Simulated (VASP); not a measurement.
**BaTiO3: single point with PBE**

Crystal: BaTiO3.

```
Ba Ti O
1.0
     4.05911    0.00000    0.00000
     0.00000    4.05911    0.00000
     0.00000    0.00000    4.05911
Ba Ti O
1 1 3
Direct
  0.00000 0.00000 0.00000
  0.50000 0.50000 0.50000
  0.50000 0.50000 0.00000
  0.50000 0.00000 0.50000
  0.00000 0.50000 0.50000
```

* Program: VASP 6.6.1
* Task: single point
* Functional: PBE
* Potentials or basis: VASP PAW PBE potentials, release 64 (Ba_sv, Ti_sv, O)
* Cutoff: 600 eV
* k mesh: 6 × 6 × 6
* Occupations: gaussian, width 0.01 eV
* Spin: no spin polarisation
* Dipole correction: no
* Further INCAR settings: ALGO = Normal; EDIFF = 1e-06; NBANDS = 28

```
Pressure               : -3.1 GPa
Band gap on the k mesh : 1.66 eV (least direct gap 1.84 eV)
```

Levels at points of the mesh, in eV from the valence-band top:
| k point | band 16 | band 17 | band 18 | band 19 | band 20 | band 21 | band 22 | band 23 | band 24 | band 25 |
| --- | --- | --- | --- | --- | --- | --- | --- | --- | --- | --- |
| (0.00, 0.00, 0.00) | -1.03 | -1.03 | -0.18 | -0.18 | -0.18 | 1.66 | 1.66 | 1.66 | 3.62 | 3.62 |
| (0.50, 0.00, 0.00) | -1.80 | -1.78 | -1.78 | -0.71 | -0.71 | 1.80 | 3.28 | 3.28 | 3.62 | 5.53 |
| (0.50, 0.50, 0.00) | -2.55 | -1.73 | -0.89 | -0.89 | -0.08 | 3.28 | 3.28 | 3.68 | 4.42 | 7.22 |
| (0.50, 0.50, 0.50) | -2.41 | -2.41 | 0.00 | 0.00 | 0.00 | 3.90 | 3.90 | 3.90 | 6.54 | 6.54 |

Wall time 22 s on 1 thread of Intel Xeon 8481C (shared host), peak memory 0.21 GiB.

Caveat: the cell stands under tension; spin-orbit coupling is left out, which moves the levels of the heavy elements. A k mesh can miss the band edges.
